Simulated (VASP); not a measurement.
# HfN (rocksalt type) (Fm-3m) in VASP: single point with r2SCAN

Aim: the single point of HfN (rocksalt type) with r2SCAN.

Everything below comes from runs of VASP 6.6.1. Logs are shortened: lines on timing, memory, paths and dates and some standing lists are left out, and cuts for length are marked.

## (1) The cell of the first run

The structure is cubic, space group Fm-3m (No. 225). Conventional cell: a = 4.526 Å, b = 4.526 Å, c = 4.526 Å, α = 90.00°, β = 90.00°, γ = 90.00°. Hf (site symmetry m-3m) has 6 N at 2.26 Å within 3.0 Å. N (site symmetry m-3m) has 6 Hf at 2.26 Å within 3.0 Å.

## (2) Single point, r2SCAN

POSCAR

```
HfN
1.0
    2.2627800160      2.2627800160      0.0000000000
   -2.2627800160      2.2627800160      0.0000000000
    0.0000000000      0.0000000000      4.5255600320
Hf N
2 2
Direct
    0.0000000000      0.0000000000      0.0000000000
    0.5000000000      0.5000000000      0.5000000000
    0.5000000000      0.5000000000      0.0000000000
    0.0000000000      0.0000000000      0.5000000000
```

INCAR.step1

```
SYSTEM = HfN
PREC = Accurate ; ENCUT = 660
ISMEAR = -1 ; SIGMA = 0.1
LREAL = .FALSE. ; LASPH = .TRUE.
NELM = 120 ; NBANDS = 23
GGA = PE ; ALGO = Normal
EDIFF = 1E-5 ; LWAVE = .TRUE.
LCHARG = .FALSE. ; GGA_COMPAT = .FALSE.
```

INCAR.step2

```
SYSTEM = HfN
PREC = Accurate ; ENCUT = 660
EDIFF = 1E-6 ; ISMEAR = -1
SIGMA = 0.1 ; LREAL = .FALSE.
LASPH = .TRUE. ; NELM = 120
ALGO = Normal ; ISIF = 2
LWAVE = .FALSE. ; LCHARG = .TRUE.
METAGGA = R2SCAN ; LMIXTAU = .TRUE.
LELF = .TRUE. ; LVHAR = .TRUE.
NBANDS = 23 ; ISTART = 1
GGA_COMPAT = .FALSE.
```

KPOINTS

```
Automatic mesh
0
G
  13 13 9
  0 0 0
```

Potentials or basis: VASP PAW PBE potentials, release 64 (Hf_pv, N).

Started as:

```console
cat potpaw_PBE.64/Hf_pv/POTCAR potpaw_PBE.64/N/POTCAR > POTCAR
cp INCAR.step1 INCAR
mpirun -np 1 vasp_std > vasp.out
cp INCAR.step2 INCAR
mpirun -np 1 vasp_std > vasp.out
```

OUTCAR:

```text
SYSTEM = HfN
   PREC = Accurate
   ENCUT = 660
   EDIFF = 1E-6
   ISMEAR = -1
   LREAL = .FALSE.
   LASPH = .TRUE.
   NELM = 120
   ISIF = 2
   METAGGA = R2SCAN
   ISTART = 1

 ion  position               nearest neighbor table
   1  0.000  0.000  0.000-   3 2.26   4 2.26   4 2.26   3 2.26   3 2.26   3 2.26   2 3.20   2 3.20
                             2 3.20   2 3.20   2 3.20   2 3.20   2 3.20   2 3.20
   2  0.500  0.500  0.500-   3 2.26   4 2.26   3 2.26   4 2.26   4 2.26   4 2.26   1 3.20   1 3.20
                             1 3.20   1 3.20   1 3.20   1 3.20   1 3.20   1 3.20
   3  0.500  0.500  0.000-   1 2.26   2 2.26   2 2.26   1 2.26   1 2.26   1 2.26
   4  0.000  0.000  0.500-   1 2.26   2 2.26   1 2.26   2 2.26   2 2.26   2 2.26

  LATTYP: Found a simple tetragonal cell.
 ALAT       =     3.2000541873
 C/A-ratio  =     1.4142135624

  Lattice vectors:

 A1 = (   2.2627800160,   2.2627800160,   0.0000000000)
 A2 = (  -2.2627800160,   2.2627800160,   0.0000000000)
 A3 = (   0.0000000000,   0.0000000000,   4.5255600320)

Analysis of symmetry for initial positions (statically):
=====================================================================
 Subroutine PRICEL returns following result:

  LATTYP: Found a face centered cubic cell.
 ALAT       =     4.5255600320

  Lattice vectors:

 A1 = (   0.0000000000,  -2.2627800160,  -2.2627800160)
 A2 = (   2.2627800160,   0.0000000000,  -2.2627800160)
 A3 = (   2.2627800160,  -2.2627800160,   0.0000000000)

   2 primitive cells build up your supercell.

 Routine SETGRP: Setting up the symmetry group for a
 simple tetragonal supercell.

 Subroutine GETGRP returns: Found 16 space group operations
 (whereof 16 operations were pure point group operations)
 out of a pool of 16 trial point group operations.

The static configuration has the point symmetry D_4h.

Analysis of symmetry for dynamics (positions and initial velocities):
=====================================================================
 Subroutine PRICEL returns following result:

  LATTYP: Found a face centered cubic cell.
 ALAT       =     4.5255600320

  Lattice vectors:

 A1 = (   0.0000000000,  -2.2627800160,  -2.2627800160)
 A2 = (   2.2627800160,   0.0000000000,  -2.2627800160)
 A3 = (   2.2627800160,  -2.2627800160,   0.0000000000)

   2 primitive cells build up your supercell.

 Routine SETGRP: Setting up the symmetry group for a
 simple tetragonal supercell.

 Subroutine GETGRP returns: Found 16 space group operations
 (whereof 16 operations were pure point group operations)
 out of a pool of 16 trial point group operations.

The dynamic configuration has the point symmetry D_4h.

 Subroutine INISYM returns: Found 16 space group operations
 (whereof 16 operations are pure point group operations),
 and found     2 'primitive' translations

----------------------------------------------------------------------------------------

                                     Primitive cell

  volume of cell :      23.1717

  direct lattice vectors                    reciprocal lattice vectors
     0.000000000 -2.262780016 -2.262780016    -0.220967127 -0.220967127 -0.220967127
     2.262780016  0.000000000 -2.262780016     0.220967127  0.220967127 -0.220967127
     2.262780016 -2.262780016  0.000000000     0.220967127 -0.220967127  0.220967127

  length of vectors
     3.200054187  3.200054187  3.200054187     0.382726291  0.382726291  0.382726291

  position of ions in fractional coordinates (direct lattice)
     0.000000000  0.000000000  0.000000000
     0.500000000  0.500000000  0.500000000

  ion indices of the primitive-cell ions
   primitive index   ion index
                 1           1
                 2           4

----------------------------------------------------------------------------------------

 KPOINTS: Automatic mesh

Automatic generation of k-mesh.
 Grid dimensions read from file:
 generate k-points for:   13   13    9

 Generating k-lattice:

  Cartesian coordinates                     Fractional coordinates (reciprocal lattice)
     0.016997471  0.016997471  0.000000000     0.076923077  0.000000000  0.000000000
    -0.016997471  0.016997471  0.000000000     0.000000000  0.076923077  0.000000000
     0.000000000  0.000000000  0.024551903     0.000000000  0.000000000  0.111111111

  Length of vectors
     0.024038054  0.024038054  0.024551903

  Shift w.r.t. Gamma in fractional coordinates (k-lattice)
     0.000000000  0.000000000  0.000000000

 Subroutine IBZKPT returns following result:
 ===========================================

 Found    140 irreducible k-points:

 Following reciprocal coordinates:
            Coordinates               Weight
  0.000000  0.000000  0.000000      1.000000
  0.076923  0.000000  0.000000      4.000000
  0.153846  0.000000  0.000000      4.000000
  0.230769  0.000000  0.000000      4.000000
  0.307692  0.000000  0.000000      4.000000
  0.384615  0.000000  0.000000      4.000000
[... 16 lines left out ...]
  0.307692  0.307692  0.000000      4.000000
  0.384615  0.307692  0.000000      8.000000
 [... further k-points ...]
   k-points           NKPTS =    140   k-points in BZ     NKDIM =    140   number of bands    NBANDS=     23
   number of dos      NEDOS =    301   number of ions     NIONS =      4
   total plane-waves  NPLWV =  31360
   dimension x,y,z NGX =    28 NGY =   28 NGZ =   40
   dimension x,y,z NGXF=    56 NGYF=   56 NGZF=   80
   ions per type =               2   2
   NGX,Y,Z   is equivalent  to a cutoff of  14.55, 14.55, 14.69 a.u.
   NGXF,Y,Z  is equivalent  to a cutoff of  29.09, 29.09, 29.39 a.u.
 SYSTEM =  HfN
   PREC   = accura    normal or accurate (medium, high low for compatibility)
   ISTART =      1    job   : 0-new  1-cont  2-samecut
   ICHARG =      0    charge: 1-file 2-atom 10-const
   ISPIN  =      1    spin polarized calculation?
   LNONCOLLINEAR =      F non collinear calculations
   LSORBIT =      F    spin-orbit coupling
   LASPH  =      T    aspherical Exc in radial PAW
   ENCUT  =  660.0 eV  48.51 Ry    6.96 a.u.   6.70  6.70  9.48*2*pi/ulx,y,z
   NELM   =    120;   NELMIN=  2; NELMDL=  0     # of ELM steps
   EDIFF  = 0.1E-05   stopping-criterion for ELM
   LREAL  =      F    real-space projection
   EDIFFG = 0.1E-04   stopping-criterion for IOM
   NSW    =      0    number of steps for IOM
   IBRION =     -1    ionic relax: 0-MD 1-quasi-New 2-CG
   NFREE  =      0    steps in history (QN), initial steepest desc. (CG)
   ISIF   =      2    stress and relaxation
   ISYM   =      2    0-nonsym 1-usesym 2-fastsym
   POTIM  = 0.5000    time-step for ionic-motion
   TEBEG  =    0.0;   TEEND  =   0.0 temperature during run
   PSTRESS=    0.0 pullay stress
   NELECT =      30.0000    total number of electrons
   NUPDOWN=      -1.0000    fix difference up-down
   EMIN   =  10.00;   EMAX   =-10.00  energy-range for DOS
   EFERMI =   0.00;   METHOD = LEGACY
   ISMEAR =    -1;   SIGMA  =   0.10  broadening in eV -4-tet -1-fermi 0-gaus
   EFERMI_NEDOS =   21; number of points for ismear=-14 and -15
   IALGO  =     38    algorithm
   IMIX   =      4    mixing-type and parameters
     AMIX     =   0.40;   BMIX     =  1.00
     AMIX_MAG =   1.60;   BMIX_MAG =  1.00
  volume/ion in A,a.u.               =      11.59        78.19
  Fermi-wavevector in a.u.,A,eV,Ry     =   1.416184  2.676199 27.287521  2.005576
  Thomas-Fermi vector in A             =   2.537545
   LORBIT       =      0    0 simple, 1 ext, 2 COOP (PROOUT), +10 PAW based schemes
   METAGGA = R2SCAN    functional components
   LHFCALC =     F    Hartree Fock is set to
   AEXX    =    0.0000 exact exchange contribution
   IVDW    =     0    specifies the selected vdW correction
   LEPSILON=     F    determine dielectric tensor
   LRPA    =     F    only Hartree local field effects (RPA)
 non-spin polarized calculation
  energy-cutoff  :      660.00
  volume of cell :       46.34
 maximum number of plane-waves:      1807
 NGX is ok and might be reduce to    28

 number of electron      30.0000000 magnetization

 Free energy of the ion-electron system (eV)
  ---------------------------------------------------
  ext. energy  EPLUGINS =         0.00000000
  ---------------------------------------------------
  free energy    TOTEN  =      -116.48987205 eV

  energy without entropy =     -116.45143691  energy(sigma->0) =     -116.47065448

 E-fermi :   8.4908     XC(G=0): -13.5318

 val. band max:        8.4887145373   @ k =   0.0769   0.0000   0.1111
 cond. band min:       8.5075157242   @ k =   0.1538   0.1538   0.4444
 fundamental gap:      0.0188011869
 Fermi energy:         8.4907811208

 k-point     1 :       0.0000    0.0000    0.0000
  band No.  band energies     occupation
      1     -24.8407      2.00000
      2     -24.3700      2.00000
      3     -24.3700      2.00000
      4     -24.0701      2.00000
      5     -24.0701      2.00000
      6     -24.0689      2.00000
[... 15 lines left out ...]
     22      12.5961      0.00000
     23      14.2149      0.00000

 k-point     2 :       0.0769    0.0000    0.0000
  band No.  band energies     occupation
      1     -24.8274      2.00000
      2     -24.3966      2.00000
      3     -24.3620      2.00000
      4     -24.1074      2.00000
      5     -24.0778      2.00000
      6     -24.0706      2.00000
[... 15 lines left out ...]
     22      12.9093      0.00000
     23      13.7935      0.00000

 k-point     3 :       0.1538    0.0000    0.0000
  band No.  band energies     occupation
      1     -24.7887      2.00000
      2     -24.4687      2.00000
      3     -24.3389      2.00000
      4     -24.2100      2.00000
      5     -24.1043      2.00000
      6     -24.0726      2.00000
[... 15 lines left out ...]
     22      13.2675      0.00000
     23      13.5924      0.00000
[... 495 lines left out ...]
 k-point    23 :       0.3077    0.3077    0.0000
  band No.  band energies     occupation
      1     -24.6928      2.00000
      2     -24.6389      2.00000
      3     -24.5245      2.00000
      4     -24.4059      2.00000
      5     -24.2741      2.00000
      6     -24.2729      2.00000
[... 15 lines left out ...]
     22      13.9052      0.00000
     23      14.0188      0.00000

 k-point    24 :       0.3846    0.3077    0.0000
  band No.  band energies     occupation
      1     -24.7454      2.00000
      2     -24.7137      2.00000
      3     -24.4686      2.00000
      4     -24.3862      2.00000
      5     -24.3113      2.00000
      6     -24.3020      2.00000
[... 15 lines left out ...]
     22      13.6443      0.00000
     23      13.9594      0.00000

 [... further k-points ...]

------------------------ aborting loop because EDIFF is reached ----------------------------------------

  FORCE on cell =-STRESS in cart. coord.  units (eV):
  Direction    XX          YY          ZZ          XY          YZ          ZX
  --------------------------------------------------------------------------------------
  -------------------------------------------------------------------------------------
  Total       -0.7867795     -0.7867795     -0.6975782      0.0000000      0.0000000      0.0000000
  in kB      -27.2004843    -27.2004843    -24.1166237      0.0000000      0.0000000      0.0000000
  external PRESSURE =     -26.1725308 kB  Pullay stress =       0.0000000 kB

 VOLUME and BASIS-vectors are now :
 -----------------------------------------------------------------------------
  energy-cutoff  :      660.00
  volume of cell :       46.34
      direct lattice vectors                 reciprocal lattice vectors
     2.262780016  2.262780016  0.000000000     0.220967127  0.220967127  0.000000000
    -2.262780016  2.262780016  0.000000000    -0.220967127  0.220967127  0.000000000
     0.000000000  0.000000000  4.525560032     0.000000000  0.000000000  0.220967127

 POSITION                                       TOTAL-FORCE (eV/Angst)
 -----------------------------------------------------------------------------------
      0.00000      0.00000      0.00000         0.000000      0.000000      0.000000
      0.00000      2.26278      2.26278         0.000000     -0.000000      0.000000
      0.00000      2.26278      0.00000        -0.000000     -0.000000      0.000000
      0.00000      0.00000      2.26278         0.000000     -0.000000      0.000000
 -----------------------------------------------------------------------------------
    total drift:                               -0.000000      0.000000      0.000000

  FREE ENERGIE OF THE ION-ELECTRON SYSTEM (eV)
  ---------------------------------------------------
  free  energy   TOTEN  =      -116.4898720506 eV

  energy  without entropy=     -116.4514369148  energy(sigma->0) =     -116.47065448
```

It took 7.2 min on 1 thread of Oxide Virtual Turin-like, shared host; peak memory 0.28 GiB.

What came out:

* Free energy: -116.4899 eV
* Pressure: -2.6 GPa
* Band gap on the k mesh: zero (bands 15 and 16 overlap by 6.39 eV)

Caveat: the PAW data sets were made with another functional, which shifts forces and pressure a little; spin-orbit coupling is left out, which moves the levels of the heavy elements.
